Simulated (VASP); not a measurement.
# AlN (P6_3mc) in VASP: a series of runs

Aim: see how the results for AlN move with the level of theory and the settings. Levels: PBE, PBEsol, r2SCAN. Tasks: single point.

Everything below comes from runs of VASP 6.6.1. Logs are shortened: lines on timing, memory, paths and dates and some standing lists are left out, and cuts for length are marked.

## 1. The cell of the first run

It takes space group P6_3mc (No. 186, hexagonal). The conventional cell has a = 3.107 Å, b = 3.107 Å, c = 4.979 Å, α = 90.00°, β = 90.00°, γ = 120.00°. Al (site symmetry 3m) has 4 N at 1.89 to 1.90 Å within 2.5 Å. Within 2.5 Å of N (site symmetry 3m) lie 4 Al at 1.89 to 1.90 Å.

## 2. Single point, PBE

Input file INCAR:

```
SYSTEM = AlN
  PREC = Accurate
  ENCUT = 600
  EDIFF = 1E-6
  ISMEAR = 0
  SIGMA = 0.01
  LREAL = .False.
  LASPH = .True.
  NELM = 120
  ALGO = Normal
  ISIF = 2
  LWAVE = .False.
  LCHARG = .True.
  GGA = PE
  LELF = .True.
  LVHAR = .True.
  NBANDS = 16
  GGA_COMPAT = .False.
```

Input file KPOINTS:

```
Automatic mesh
0
Gamma
  6 6 2
  0 0 0
```

Input file POSCAR:

```
AlN
1.0
    3.1066945025      0.0000000000      0.0000000000
   -1.5533472512      2.6904763609      0.0000000000
    0.0000000000      0.0000000000      4.9785885509
Al N
2 2
Direct
    0.3333333333      0.6666666667     -0.0007956041
    0.6666666667      0.3333333333      0.4992043959
    0.3333333333      0.6666666667      0.3807956041
    0.6666666667      0.3333333333      0.8807956041
```

Potentials or basis: VASP PAW PBE potentials, release 64 (Al, N).

Started as:

```sh
cat potpaw_PBE.64/Al/POTCAR potpaw_PBE.64/N/POTCAR > POTCAR
mpirun -np 1 vasp_std > vasp.out
```

OUTCAR:

```text
SYSTEM = AlN
   PREC = Accurate
   ENCUT = 600
   EDIFF = 1E-6
   ISMEAR = 0
   LREAL = .False.
   LASPH = .True.
   NELM = 120
   ISIF = 2
   GGA = PE

 ion  position               nearest neighbor table
   1  0.333  0.667  0.999-   4 1.89   4 1.89   4 1.89   3 1.90   2 3.07   2 3.07   2 3.07   2 3.07
                             2 3.07   2 3.07
   2  0.667  0.333  0.499-   3 1.89   3 1.89   3 1.89   4 1.90   1 3.07   1 3.07   1 3.07   1 3.07
                             1 3.07   1 3.07
   3  0.333  0.667  0.381-   2 1.89   2 1.89   2 1.89   1 1.90
   4  0.667  0.333  0.881-   1 1.89   1 1.89   1 1.89   2 1.90

  LATTYP: Found a hexagonal cell.
 ALAT       =     3.1066945025
 C/A-ratio  =     1.6025356040

  Lattice vectors:

 A1 = (   3.1066945025,   0.0000000000,   0.0000000000)
 A2 = (  -1.5533472512,   2.6904763609,   0.0000000000)
 A3 = (   0.0000000000,   0.0000000000,   4.9785885509)

Analysis of symmetry for initial positions (statically):
=====================================================================
 Subroutine PRICEL returns:
 Original cell was already a primitive cell.

 Routine SETGRP: Setting up the symmetry group for a
 hexagonal supercell.

 Subroutine GETGRP returns: Found 12 space group operations
 (whereof  6 operations were pure point group operations)
 out of a pool of 24 trial point group operations.

The static configuration has the point symmetry C_3v.
 The point group associated with its full space group is C_6v.

Analysis of symmetry for dynamics (positions and initial velocities):
=====================================================================
 Subroutine PRICEL returns:
 Original cell was already a primitive cell.

 Routine SETGRP: Setting up the symmetry group for a
 hexagonal supercell.

 Subroutine GETGRP returns: Found 12 space group operations
 (whereof  6 operations were pure point group operations)
 out of a pool of 24 trial point group operations.

The dynamic configuration has the point symmetry C_3v.
 The point group associated with its full space group is C_6v.

 Subroutine INISYM returns: Found 12 space group operations
 (whereof  6 operations are pure point group operations),
 and found     1 'primitive' translations

----------------------------------------------------------------------------------------

                                     Primitive cell

  volume of cell :      41.6135

  direct lattice vectors                    reciprocal lattice vectors
     3.106694502  0.000000000  0.000000000     0.321885528  0.185840696  0.000000000
    -1.553347251  2.690476361  0.000000000     0.000000000  0.371681392  0.000000000
     0.000000000  0.000000000  4.978588551     0.000000000  0.000000000  0.200860141

  length of vectors
     3.106694502  3.106694502  4.978588551     0.371681392  0.371681392  0.200860141

  position of ions in fractional coordinates (direct lattice)
     0.333333333  0.666666667  0.999204396
     0.666666667  0.333333333  0.499204396
     0.333333333  0.666666667  0.380795604
     0.666666667  0.333333333  0.880795604

  ion indices of the primitive-cell ions
   primitive index   ion index
                 1           1
                 2           2
                 3           3
                 4           4

----------------------------------------------------------------------------------------

 KPOINTS: Automatic mesh

Automatic generation of k-mesh.
 Grid dimensions read from file:
 generate k-points for:    6    6    2

 Generating k-lattice:

  Cartesian coordinates                     Fractional coordinates (reciprocal lattice)
     0.053647588  0.030973449  0.000000000     0.166666667 -0.000000000  0.000000000
     0.000000000  0.061946899  0.000000000     0.000000000  0.166666667  0.000000000
     0.000000000  0.000000000  0.100430071     0.000000000  0.000000000  0.500000000

  Length of vectors
     0.061946899  0.061946899  0.100430071

  Shift w.r.t. Gamma in fractional coordinates (k-lattice)
     0.000000000  0.000000000  0.000000000

 Subroutine IBZKPT returns following result:
 ===========================================

 Found     14 irreducible k-points:

 Following reciprocal coordinates:
            Coordinates               Weight
  0.000000  0.000000  0.000000      1.000000
  0.166667 -0.000000  0.000000      6.000000
  0.333333 -0.000000  0.000000      6.000000
  0.500000  0.000000  0.000000      3.000000
  0.166667  0.166667  0.000000      6.000000
  0.333333  0.166667  0.000000     12.000000
  0.333333  0.333333  0.000000      2.000000
  0.000000  0.000000  0.500000      1.000000
  0.166667 -0.000000  0.500000      6.000000
  0.333333 -0.000000  0.500000      6.000000
  0.500000  0.000000  0.500000      3.000000
  0.166667  0.166667  0.500000      6.000000
  0.333333  0.166667  0.500000     12.000000
  0.333333  0.333333  0.500000      2.000000
   k-points           NKPTS =     14   k-points in BZ     NKDIM =     14   number of bands    NBANDS=     16
   number of dos      NEDOS =    301   number of ions     NIONS =      4
   total plane-waves  NPLWV =  31360
   dimension x,y,z NGX =    28 NGY =   28 NGZ =   40
   dimension x,y,z NGXF=    56 NGYF=   56 NGZF=   80
   ions per type =               2   2
   NGX,Y,Z   is equivalent  to a cutoff of  14.98, 14.98, 13.36 a.u.
   NGXF,Y,Z  is equivalent  to a cutoff of  29.97, 29.97, 26.71 a.u.
 SYSTEM =  AlN
   PREC   = accura    normal or accurate (medium, high low for compatibility)
   ISTART =      0    job   : 0-new  1-cont  2-samecut
   ICHARG =      2    charge: 1-file 2-atom 10-const
   ISPIN  =      1    spin polarized calculation?
   LNONCOLLINEAR =      F non collinear calculations
   LSORBIT =      F    spin-orbit coupling
   LASPH  =      T    aspherical Exc in radial PAW
   ENCUT  =  600.0 eV  44.10 Ry    6.64 a.u.   6.20  6.20  9.94*2*pi/ulx,y,z
   NELM   =    120;   NELMIN=  2; NELMDL= -5     # of ELM steps
   EDIFF  = 0.1E-05   stopping-criterion for ELM
   LREAL  =      F    real-space projection
   EDIFFG = 0.1E-04   stopping-criterion for IOM
   NSW    =      0    number of steps for IOM
   IBRION =     -1    ionic relax: 0-MD 1-quasi-New 2-CG
   NFREE  =      0    steps in history (QN), initial steepest desc. (CG)
   ISIF   =      2    stress and relaxation
   ISYM   =      2    0-nonsym 1-usesym 2-fastsym
   POTIM  = 0.5000    time-step for ionic-motion
   TEBEG  =    0.0;   TEEND  =   0.0 temperature during run
   PSTRESS=    0.0 pullay stress
   NELECT =      16.0000    total number of electrons
   NUPDOWN=      -1.0000    fix difference up-down
   EMIN   =  10.00;   EMAX   =-10.00  energy-range for DOS
   EFERMI =   0.00;   METHOD = LEGACY
   ISMEAR =     0;   SIGMA  =   0.01  broadening in eV -4-tet -1-fermi 0-gaus
   EFERMI_NEDOS =   21; number of points for ismear=-14 and -15
   IALGO  =     38    algorithm
   IMIX   =      4    mixing-type and parameters
     AMIX     =   0.40;   BMIX     =  1.00
     AMIX_MAG =   1.60;   BMIX_MAG =  1.00
  volume/ion in A,a.u.               =      10.40        70.21
  Fermi-wavevector in a.u.,A,eV,Ry     =   1.190429  2.249585 19.281105  1.417121
  Thomas-Fermi vector in A             =   2.326514
   LORBIT       =      0    0 simple, 1 ext, 2 COOP (PROOUT), +10 PAW based schemes
   GGA     = PE    functional components
   LHFCALC =     F    Hartree Fock is set to
   AEXX    =    0.0000 exact exchange contribution
   IVDW    =     0    specifies the selected vdW correction
   LEPSILON=     F    determine dielectric tensor
   LRPA    =     F    only Hartree local field effects (RPA)
 non-spin polarized calculation
 Gauss-broadening in eV      SIGMA  =   0.01
  energy-cutoff  :      600.00
  volume of cell :       41.61
 maximum number of plane-waves:      1412
 NGX is ok and might be reduce to    28
   NGX = 13   NGY = 13   NGZ = 19

 number of electron      15.9999999 magnetization

 Free energy of the ion-electron system (eV)
  ---------------------------------------------------
  ext. energy  EPLUGINS =         0.00000000
  ---------------------------------------------------
  free energy    TOTEN  =       -29.76946953 eV

  energy without entropy =      -29.76946953  energy(sigma->0) =      -29.76946953

 E-fermi :   6.2290     XC(G=0): -10.9266

 val. band max:        6.1858896741   @ k =   0.0000   0.0000   0.0000
 cond. band min:      10.4296510720   @ k =   0.0000   0.0000   0.0000
 fundamental gap:      4.2437613979
 Fermi energy:         6.2289638222

 k-point     1 :       0.0000    0.0000    0.0000
  band No.  band energies     occupation
      1      -9.0215      2.00000
      2      -6.8668      2.00000
      3       0.1762      2.00000
      4       5.3267      2.00000
      5       5.3267      2.00000
      6       5.9757      2.00000
[... 8 lines left out ...]
     15      19.3683      0.00000
     16      19.3683      0.00000

 k-point     2 :       0.1667   -0.0000    0.0000
  band No.  band energies     occupation
      1      -8.6730      2.00000
      2      -6.6777      2.00000
      3       0.5937      2.00000
      4       3.9054      2.00000
      5       4.6878      2.00000
      6       4.9342      2.00000
[... 8 lines left out ...]
     15      18.5794      0.00000
     16      19.0132      0.00000

 k-point     3 :       0.3333   -0.0000    0.0000
  band No.  band energies     occupation
      1      -7.7732      2.00000
      2      -6.3418      2.00000
      3       1.6739      2.00000
      4       1.7505      2.00000
      5       2.8584      2.00000
      6       4.3437      2.00000
[... 8 lines left out ...]
     15      18.3144      0.00000
     16      20.6295      0.00000
[... 172 lines left out ...]
 k-point    13 :       0.3333    0.1667    0.5000
  band No.  band energies     occupation
      1      -6.6903      2.00000
      2      -6.6903      2.00000
      3       1.0217      2.00000
      4       1.0217      2.00000
      5       3.5556      2.00000
      6       3.5556      2.00000
[... 8 lines left out ...]
     15      19.6830      0.00000
     16      19.6830      0.00000

 k-point    14 :       0.3333    0.3333    0.5000
  band No.  band energies     occupation
      1      -6.4635      2.00000
      2      -6.4635      2.00000
      3       1.3443      2.00000
      4       1.3443      2.00000
      5       2.3144      2.00000
      6       2.3144      2.00000
[... 8 lines left out ...]
     15      20.0378      0.00000
     16      20.0378      0.00000

------------------------ aborting loop because EDIFF is reached ----------------------------------------

  FORCE on cell =-STRESS in cart. coord.  units (eV):
  Direction    XX          YY          ZZ          XY          YZ          ZX
  --------------------------------------------------------------------------------------
  -------------------------------------------------------------------------------------
  Total        1.1128628      1.1128628      1.0813688      0.0000000      0.0000000      0.0000000
  in kB       42.8467835     42.8467835     41.6342201      0.0000000      0.0000000      0.0000000
  external PRESSURE =      42.4425957 kB  Pullay stress =       0.0000000 kB

 VOLUME and BASIS-vectors are now :
 -----------------------------------------------------------------------------
  energy-cutoff  :      600.00
  volume of cell :       41.61
      direct lattice vectors                 reciprocal lattice vectors
     3.106694502  0.000000000  0.000000000     0.321885528  0.185840696  0.000000000
    -1.553347251  2.690476361  0.000000000     0.000000000  0.371681392  0.000000000
     0.000000000  0.000000000  4.978588551     0.000000000  0.000000000  0.200860141

 POSITION                                       TOTAL-FORCE (eV/Angst)
 -----------------------------------------------------------------------------------
     -0.00000      1.79365      4.97463        -0.000000      0.000000     -0.010850
      1.55335      0.89683      2.48533        -0.000000     -0.000000     -0.010850
     -0.00000      1.79365      1.89582         0.000000     -0.000000      0.010850
      1.55335      0.89683      4.38512         0.000000      0.000000      0.010850
 -----------------------------------------------------------------------------------
    total drift:                               -0.000000      0.000000     -0.000966

  FREE ENERGIE OF THE ION-ELECTRON SYSTEM (eV)
  ---------------------------------------------------
  free  energy   TOTEN  =       -29.7694695326 eV

  energy  without entropy=      -29.7694695326  energy(sigma->0) =      -29.76946953
```

Run time: 12 s. Hardware: 1 thread of Intel Xeon Platinum 8259CL at 2.50GHz (Skylake/Cascade Lake), shared host; peak memory 0.17 GiB.

What came out:

| Item | Value |
| --- | --- |
| Free energy | -29.7695 eV |
| Pressure | 4.2 GPa |
| Largest force | 0.011 eV/Å |
| Band gap on the k mesh | 4.24 eV |

Forces on the atoms (eV/Å):
```
Al   0.000  0.000 -0.011
Al   0.000  0.000 -0.011
N    0.000  0.000  0.011
N    0.000  0.000  0.011
```

Stress tensor (GPa, compression positive):
```
4.28 0.00 0.00
0.00 4.28 0.00
0.00 0.00 4.16
```

Levels at points of the mesh, in eV from the valence-band top:
| k point | band 5 | band 6 | band 7 | band 8 | band 9 | band 10 | band 11 | band 12 |
| --- | --- | --- | --- | --- | --- | --- | --- | --- |
| (0.00, 0.00, 0.00) | -0.86 | -0.21 | -0.21 | 0.00 | 4.24 | 6.70 | 10.64 | 11.19 |
| (0.50, 0.00, 0.00) | -3.35 | -2.09 | -1.78 | -0.69 | 5.81 | 5.83 | 8.22 | 10.31 |
| (0.00, 0.00, 0.50) | -0.54 | -0.54 | -0.54 | -0.54 | 6.51 | 6.51 | 10.35 | 10.35 |
| (0.50, 0.00, 0.50) | -1.46 | -1.46 | -1.37 | -1.37 | 5.32 | 5.32 | 9.28 | 9.28 |

Caveat: the k points lie up to 0.63 Å⁻¹ apart.

## 3. Single point, PBE

Input file INCAR:

```
ALGO = Normal
EDIFF = 1E-6
ENCUT = 600
GGA = PE
GGA_COMPAT = False
ISIF = 2
ISMEAR = 0
LASPH = True
LCHARG = False
LREAL = False
LWAVE = False
NBANDS = 16
NELM = 120
PREC = Accurate
SIGMA = 0.01
```

Input file KPOINTS:

```
k-points
0
Gamma
  6 6 2
```

POSCAR is that of step 2.

Potentials or basis: VASP PAW PBE potentials, release 64 (Al, N).

Started as:

```sh
cat potpaw_PBE.64/Al/POTCAR potpaw_PBE.64/N/POTCAR > POTCAR
mpirun -np 1 vasp_std > vasp.out
```

OUTCAR:

```text
EDIFF = 1E-6
   ENCUT = 600
   GGA = PE
   ISIF = 2
   ISMEAR = 0
   LASPH = True
   LREAL = False
   NELM = 120
   PREC = Accurate

 ion  position               nearest neighbor table
   1  0.333  0.667  0.999-   4 1.89   4 1.89   4 1.89   3 1.90   2 3.07   2 3.07   2 3.07   2 3.07
                             2 3.07   2 3.07
   2  0.667  0.333  0.499-   3 1.89   3 1.89   3 1.89   4 1.90   1 3.07   1 3.07   1 3.07   1 3.07
                             1 3.07   1 3.07
[... 459 lines left out ...]
  Direction    XX          YY          ZZ          XY          YZ          ZX
  --------------------------------------------------------------------------------------
  -------------------------------------------------------------------------------------
  Total        1.1128628      1.1128628      1.0813688      0.0000000      0.0000000      0.0000000
  in kB       42.8467835     42.8467835     41.6342201      0.0000000      0.0000000      0.0000000
  external PRESSURE =      42.4425957 kB  Pullay stress =       0.0000000 kB

 VOLUME and BASIS-vectors are now :
 -----------------------------------------------------------------------------
  energy-cutoff  :      600.00
  volume of cell :       41.61
      direct lattice vectors                 reciprocal lattice vectors
     3.106694502  0.000000000  0.000000000     0.321885528  0.185840696  0.000000000
    -1.553347251  2.690476361  0.000000000     0.000000000  0.371681392  0.000000000
     0.000000000  0.000000000  4.978588551     0.000000000  0.000000000  0.200860141

 POSITION                                       TOTAL-FORCE (eV/Angst)
 -----------------------------------------------------------------------------------
     -0.00000      1.79365      4.97463        -0.000000      0.000000     -0.010850
      1.55335      0.89683      2.48533        -0.000000     -0.000000     -0.010850
     -0.00000      1.79365      1.89582         0.000000     -0.000000      0.010850
      1.55335      0.89683      4.38512         0.000000      0.000000      0.010850
 -----------------------------------------------------------------------------------
    total drift:                               -0.000000      0.000000     -0.000966

  FREE ENERGIE OF THE ION-ELECTRON SYSTEM (eV)
  ---------------------------------------------------
  free  energy   TOTEN  =       -29.7694695326 eV

  energy  without entropy=      -29.7694695326  energy(sigma->0) =      -29.76946953
```

Run time: 12 s. Hardware: 1 thread of Intel Xeon Platinum 8259CL at 2.50GHz (Skylake/Cascade Lake), shared host; peak memory 0.17 GiB.

What came out:

```
Free energy            : -29.7695 eV
Pressure               : 4.2 GPa
Largest force          : 0.011 eV/Å
Band gap on the k mesh : 4.24 eV
```

Forces on the atoms (eV/Å):
```
Al   0.000  0.000 -0.011
Al   0.000  0.000 -0.011
N    0.000  0.000  0.011
N    0.000  0.000  0.011
```

Stress tensor (GPa, compression positive):
```
4.28 0.00 0.00
0.00 4.28 0.00
0.00 0.00 4.16
```

Caveat: the k points lie up to 0.63 Å⁻¹ apart.

[end of part 1 of 2]
